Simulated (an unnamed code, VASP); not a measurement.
# One calculation of CO2, two programs

```
C O
1.0
     2.61659   -2.52086    0.00000
     2.61659    2.52086    0.00000
     0.00000    0.00000    6.91284
C O
2 4
Direct
  0.03574 0.96426 0.01530
  0.46426 0.53574 0.51530
  0.75676 0.24324 0.85308
  0.20434 0.79566 0.13163
  0.74324 0.25676 0.35308
  0.29566 0.70434 0.63163
```

Alike in both runs: task single point; functional PBE; k mesh 6 × 6 × 4; occupations gaussian, width 0.02 eV; no spin polarisation.

|  | VASP | unnamed code |
| --- | --- | --- |
| version | VASP 6.6.1 | unnamed code |
| potentials or method | VASP PAW PBE potentials, release 64 (C, O) | scalar-relativistic, plane waves, PAW |
| plane-wave cutoff (eV) | 520 | 420 |
| valence electrons in the cell | 32 | 32 |

The unnamed code gave:

| Property | Result |
| --- | --- |
| gap on the k mesh at the Fermi level (eV) | 1.07 |
| least direct gap on the mesh (eV) | 1.14 |
| pressure (GPa) | -18.8 |
| traceless stress, the component that is largest in VASP (GPa) | 19.24 |
| rms of the force components (eV/Å) | 2.957 |

Question: What did VASP give for the same quantities?

Answer: gap on the k mesh at the Fermi level (eV): 1.04; least direct gap on the mesh (eV): 1.11; pressure (GPa): -17.9; traceless stress, the component that is largest in VASP (GPa): 18.09; rms of the force components (eV/Å): 2.967.

Atom by atom the forces differ by 0.360 eV/Å (rms over components).

Noted on VASP's run: the standard files for N, O and F lose accuracy on very short bonds.
